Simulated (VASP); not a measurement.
Input of a VASP 6.6.1 run:

Contents of INCAR:

```
PREC     = Accurate       # precision mode
ENCUT    = 520            # plane-wave cutoff, eV
EDIFF    = 1E-6           # SCF threshold, eV
ISMEAR   = 0              # smearing method
SIGMA    = 0.1            # smearing width, eV
LREAL    = F              # projectors in reciprocal space
LASPH    = T              # aspherical terms in the spheres
NELM     = 100            # most SCF steps
ALGO     = Normal         # electronic algorithm
ISIF     = 2              # what is computed and relaxed
LWAVE    = F              # write WAVECAR
LCHARG   = F              # write CHGCAR
LDIPOL   = T            
IDIPOL   = 3            
DIPOL    = 0.5 0.5 0.345
GGA      = PS             # functional
NBANDS   = 38             # bands
```

KPOINTS

```
Automatic mesh
0
Gamma
  9 9 1
```

POSCAR

```
Mo4C
1.0
    3.1294301618      0.0000000000      0.0000000000
    0.0000000000      3.1294301618      0.0000000000
    0.0000000000      0.0000000000     20.0433475010
Mo C
4 1
Direct
    0.5000000000      0.5000000000      0.1995674625
    0.0000000000      0.0000000000      0.2776340170
    0.5000000000      0.5000000000      0.3579998479
    0.0000000000      0.0000000000      0.4262435454
    0.2500000000      0.5000000000      0.4658993995
```

Potentials or basis: VASP PAW PBE potentials, release 64 (Mo_sv, C).

Command:

```console
$ cat potpaw_PBE.64/Mo_sv/POTCAR potpaw_PBE.64/C/POTCAR > POTCAR
$ mpirun -np 1 vasp_std > vasp.out
```

**Question.** Estimate the largest force.

**Answer.** 3.358 eV/Å.

**Question.** What does it give for the band gap on the k mesh?

**Answer.** Zero (bands 30 and 31 overlap by 1.25 eV).

Forces on the atoms (eV/Å):
```
Mo  -0.250  0.000  1.906
Mo   0.651  0.000 -1.774
Mo  -0.960  0.000 -3.003
Mo  -1.792  0.000  2.840
C    2.351  0.000  0.031
```

Caveat: the PAW data sets were made with another functional, which shifts forces and pressure a little.

Time and hardware: the PBEsol single point behind this (5 atoms in its input) needed 7.6 min of wall time on one MPI rank of Intel Xeon Platinum 8175M (Skylake/Cascade Lake). The host was shared with other jobs.
